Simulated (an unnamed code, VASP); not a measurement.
Two plane-wave programs on SnSO

File POSCAR:

```
SnSO
1.0
    3.4272658752      0.0000000000      0.0000000000
   -1.7136329376      2.9680993135      0.0000000000
    0.0000000000      0.0000000000     29.1107887816
Sn O S
1 1 1
Direct
    0.0000000000      0.0000000000      0.3160354285
    0.3333333333      0.6666666667      0.3476726641
    0.6666666667      0.3333333333      0.2637830929
```

The input INCAR.step1:

```
ALGO = Normal ; DIPOL = 0.5 0.5 0.309
EDIFF = 1E-5 ; ENCUT = 520
GGA = PE ; IDIPOL = 3
ISIF = 2 ; ISMEAR = 0
LASPH = True ; LDIPOL = True
LREAL = False ; LWAVE = True
NBANDS = 20 ; NELM = 80
PREC = Accurate ; SIGMA = 0.01
```

Contents of INCAR.step2:

```
AEXX = 0.25 ; ALGO = Normal
DIPOL = 0.5 0.5 0.309 ; EDIFF = 1E-6
ENCUT = 520 ; GGA = PE
IDIPOL = 3 ; ISIF = 2
ISMEAR = 0 ; ISTART = 1
LASPH = True ; LCHARG = True
LDIPOL = True ; LELF = True
LHFCALC = True ; LREAL = False
LVACPOTAV = True ; LVHAR = True
LWAVE = False ; NBANDS = 20
NELM = 80 ; PREC = Accurate
PRECFOCK = Normal ; SIGMA = 0.01
```

The input KPOINTS:

```
k-points
0
Gamma
  6 6 1
```

Input for the unnamed code:

```yaml
crystal:
  lattice:
    - [3.4272658752, 0.0, 0.0]
    - [-1.7136329376, 2.9680993135, 0.0]
    - [0.0, 0.0, 29.1107887816]
  atoms:
    - { symbol: Sn, position: [0.0, 0.0, 0.3160354285] }
    - { symbol: O, position: [0.3333333333, 0.6666666667, 0.3476726641] }
    - { symbol: S, position: [0.6666666667, 0.3333333333, 0.2637830929] }
  periodic: [true, true, false]
kpoints:
  mp_grid: { grid: [6, 6, 1] }
  band_path:
    path: [[0.0, 0.0, 0.0], [0.5, 0.0, 0.0], [0.3333333333, 0.3333333333, 0.0]]
    npoints: 1
hamiltonian:
  xc: pbe0
scf:
  occupations: { method: fixed }
  n_extra_bands: 4
output:
  forces: true
  stress: true
  eigenvalues: true
```

Alike in both runs: task single point; functional PBE0; k mesh 6 × 6 × 1; no spin polarisation.

|  | VASP | unnamed code |
| --- | --- | --- |
| version | VASP 6.6.1 | unnamed code |
| potentials or method | VASP PAW PBE potentials, release 64 (Sn_d, O, S) | plane waves, PAW |
| plane-wave cutoff (eV) | 520 | 420 |
| occupations | gaussian, width 0.01 eV | fixed |
| valence electrons in the cell | 26 | 26 |

VASP gave:

- gap on the k mesh at the Fermi level (eV): 2.49
- rms of the force components (eV/Å): 0.087

Q: Estimate the unnamed code's values.

A: gap on the k mesh at the Fermi level (eV): 2.50; rms of the force components (eV/Å): 0.082.

Atom by atom the forces differ by 0.033 eV/Å (rms over components). The unnamed code's warnings: stress exchange threshold loose, stress scf threshold loose.

Cost of the runs:

- unnamed code: 44 s of wall time on 1 NVIDIA H100 GPU, with 2 threads of an AMD EPYC 7R13 (Zen 3).

Each run was timed once on a host shared with other jobs, which can slow it. A time includes anything else that the run computed. The unnamed code was a development build. These times show the scale of the cost.
